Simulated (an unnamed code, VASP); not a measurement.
# One calculation of BaTiO3, two programs

```
Ba Ti O
1.0
    -0.09159    0.02278   -3.96240
     3.88088    4.13178    0.06850
     3.92317   -4.17407    0.11386
Ba Ti O
2 2 6
Direct
  0.99749 0.00015 0.00043
  0.99982 0.49875 0.50109
  0.50075 0.49906 0.99785
  0.50366 0.99877 0.49738
  0.99896 0.49878 0.99824
  0.00194 0.99976 0.50212
  0.49413 0.25153 0.25251
  0.49937 0.75231 0.74826
  0.50326 0.25086 0.74969
  0.50062 0.75003 0.25243
```

Alike in both runs: task single point; functional PBE; k mesh 2 × 2 × 2; occupations fermi-dirac, width 0.05 eV; no spin polarisation.

|  | VASP | unnamed code |
| --- | --- | --- |
| version | VASP 6.6.1 | unnamed code |
| potentials or method | VASP PAW PBE potentials, release 64 (Ba_sv, Ti_sv, O_h) | unnamed-code PAW |
| plane-wave cutoff (eV) | 1340 | 420 |
| valence electrons in the cell | 80 | 80 |

|  | VASP | unnamed code | unnamed code less VASP |
| --- | --- | --- | --- |
| gap on the k mesh at the Fermi level (eV) | 1.35 | 1.41 | +0.056 |
| least direct gap on the mesh (eV) | 1.46 | 1.49 | +0.028 |
| pressure (GPa) | 5.4 | 3.7 | -1.69 |
| traceless stress, the component that is largest in VASP (GPa) | -7.13 | -6.92 | +0.218 |
| rms of the force components (eV/Å) | 0.110 | 0.109 | -0.0007 |

Atom by atom the forces differ by 0.003 eV/Å (rms over components). The functional is the same, so the differences come from potentials, cutoffs and numerics.

The k mesh is coarse, so the values compare programs but aren't converged. Spin-orbit coupling is off throughout.

Run times:

|  | VASP | unnamed code |
| --- | --- | --- |
| wall time | not given | 1.7 s |
| run on | 1 core | 4 threads |
| processor | Intel Xeon Platinum 8488C (Sapphire Rapids) | Arm Neoverse N1 |
| launch command | `mpirun -np 1 vasp_std > vasp.out` | `dft run input.yaml --threads 4 --pin off --max-ram 11264MiB --backend cpu --events-out ev --progress --plain --runs-dir out` |

Each time is that of a single run on a shared host, so it is rough. A time includes anything else that the run computed. The unnamed code was a development build. These times show the scale of the cost.
